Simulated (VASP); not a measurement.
AlSi16 (a cell with a defect): single point with PBE+D3(BJ)

The system is AlSi16 (a cell with a defect).

```
CELL_PARAMETERS angstrom
0.00000 5.43000 5.43000
5.43000 0.00000 5.43000
5.43000 5.43000 0.00000
ATOMIC_POSITIONS crystal
Si 0.96556 0.04646 0.95720
Si 0.13176 0.17494 0.07541
Si 0.98301 0.05833 0.46215
Si 0.17126 0.11358 0.59986
Si 0.05699 0.54524 0.94093
Si 0.13584 0.69630 0.08913
Si 0.03236 0.48945 0.48311
Si 0.11826 0.69688 0.58493
Si 0.52615 0.01917 0.92891
Si 0.65344 0.24319 0.94921
Si 0.50366 0.89186 0.61389
Si 0.61363 0.17241 0.53457
Si 0.43807 0.41589 0.23059
Si 0.69007 0.62718 0.05151
Si 0.49879 0.53787 0.48012
Si 0.65536 0.52901 0.65877
Al 0.73083 0.81219 0.25116
```

```
Program             : VASP 6.6.1
Task                : single point
Functional          : PBE
Dispersion          : D3(BJ)
Potentials or basis : VASP PAW PBE potentials, release 64 (Si, Al)
Cutoff              : 520 eV
k mesh              : 2 × 2 × 2
Occupations         : fermi-dirac, width 0.02 eV
Spin                : collinear spin
Starting moments    : [0.0, 0.0, 0.0, 0.0, 0.0, 0.0, 0.0, 0.0, 0.0, 0.0, 0.0, 0.0, 0.0, 0.0, 0.0, 0.0, 1.0] μB
```

| Quantity | Value |
| --- | --- |
| Pressure | 0.1 GPa |
| Largest force | 3.815 eV/Å |
| Net moment | 0.00 μB per cell |
| Valence electrons inside the program's atomic spheres | Si 1.75, 1.62, 1.67, 1.69, 1.66, 1.61, 1.68, 1.60, 1.74, 1.65, 1.58 (each value once); Al 0.76 |
| Dispersion energy per atom | -0.330 eV |

Forces in eV/Å, atoms in the order of the input:
```
Si   0.011  2.519  2.865
Si  -0.920  0.437 -0.479
Si  -0.131 -0.288  1.109
Si  -0.174 -1.354 -0.771
Si   0.533  0.599 -0.347
Si  -1.143  1.196 -1.015
Si   0.762 -0.254  0.799
Si  -1.838 -0.137 -0.450
Si   0.309 -0.401 -0.094
Si   2.149 -1.416 -2.775
Si  -0.758  0.107  0.650
Si   0.352  0.738 -0.229
Si  -0.840  0.040  0.822
Si   1.627 -0.496 -0.755
Si  -0.950 -1.672  0.096
Si   0.704  0.619  1.542
Al   0.307 -0.235 -0.970
```

Stress tensor (GPa, compression positive):
```
-0.82 -1.90  0.03
-1.90  1.77 -1.03
 0.03 -1.03 -0.56
```

Levels at points of the mesh, in eV from the Fermi level:
Spin up:
| k point | band 29 | band 30 | band 31 | band 32 | band 33 | band 34 | band 35 | band 36 | band 37 | band 38 |
| --- | --- | --- | --- | --- | --- | --- | --- | --- | --- | --- |
| (0.00, 0.00, 0.00) | -0.99 | -0.97 | -0.72 | -0.62 | -0.43 | -0.06 | 0.06 | 0.40 | 0.49 | 0.76 |
| (0.50, 0.00, 0.00) | -1.42 | -1.09 | -0.77 | -0.69 | -0.47 | -0.18 | 0.51 | 0.87 | 1.04 | 1.21 |
| (0.00, 0.50, 0.00) | -1.30 | -1.21 | -0.77 | -0.55 | -0.03 | 0.27 | 0.61 | 0.80 | 0.97 | 1.28 |
| (0.00, 0.00, 0.50) | -1.74 | -1.16 | -0.84 | -0.57 | -0.33 | -0.26 | 0.38 | 0.69 | 0.75 | 1.18 |
| (0.50, 0.50, 0.50) | -1.33 | -1.15 | -1.05 | -0.63 | -0.49 | 0.14 | 0.43 | 0.77 | 1.11 | 1.18 |
| (0.50, 0.50, 0.00) | -1.54 | -1.41 | -1.17 | -0.78 | -0.44 | 0.00 | 1.06 | 1.30 | 1.49 | 1.59 |
| (0.00, 0.50, 0.50) | -1.62 | -1.37 | -1.18 | -1.06 | -0.35 | -0.01 | 0.84 | 0.95 | 1.29 | 1.57 |
| (0.50, 0.00, 0.50) | -1.46 | -1.36 | -1.14 | -0.63 | -0.57 | 0.27 | 0.60 | 1.23 | 1.28 | 1.60 |
Spin down:
| k point | band 30 | band 31 | band 32 | band 33 | band 34 | band 35 | band 36 | band 37 |
| --- | --- | --- | --- | --- | --- | --- | --- | --- |
| (0.00, 0.00, 0.00) | -0.97 | -0.72 | -0.62 | -0.43 | -0.06 | 0.06 | 0.40 | 0.49 |
| (0.50, 0.00, 0.00) | -1.09 | -0.77 | -0.69 | -0.47 | -0.18 | 0.51 | 0.87 | 1.04 |
| (0.00, 0.50, 0.00) | -1.21 | -0.77 | -0.55 | -0.03 | 0.27 | 0.62 | 0.80 | 0.97 |
| (0.00, 0.00, 0.50) | -1.16 | -0.84 | -0.57 | -0.33 | -0.26 | 0.38 | 0.69 | 0.75 |
| (0.50, 0.50, 0.50) | -1.15 | -1.05 | -0.63 | -0.49 | 0.14 | 0.43 | 0.77 | 1.11 |
| (0.50, 0.50, 0.00) | -1.40 | -1.17 | -0.78 | -0.44 | 0.00 | 1.06 | 1.30 | 1.49 |
| (0.00, 0.50, 0.50) | -1.37 | -1.18 | -1.06 | -0.35 | -0.01 | 0.84 | 0.95 | 1.29 |
| (0.50, 0.00, 0.50) | -1.36 | -1.14 | -0.63 | -0.57 | 0.27 | 0.60 | 1.23 | 1.28 |

Run time: 4.3 min on 1 thread of AMD EPYC 9R45 96-Core Processor (Zen 5) (shared host), peak memory 0.67 GiB.

Caveat: the k points lie up to 0.50 Å⁻¹ apart; the atoms stand as in a frame of molecular dynamics.
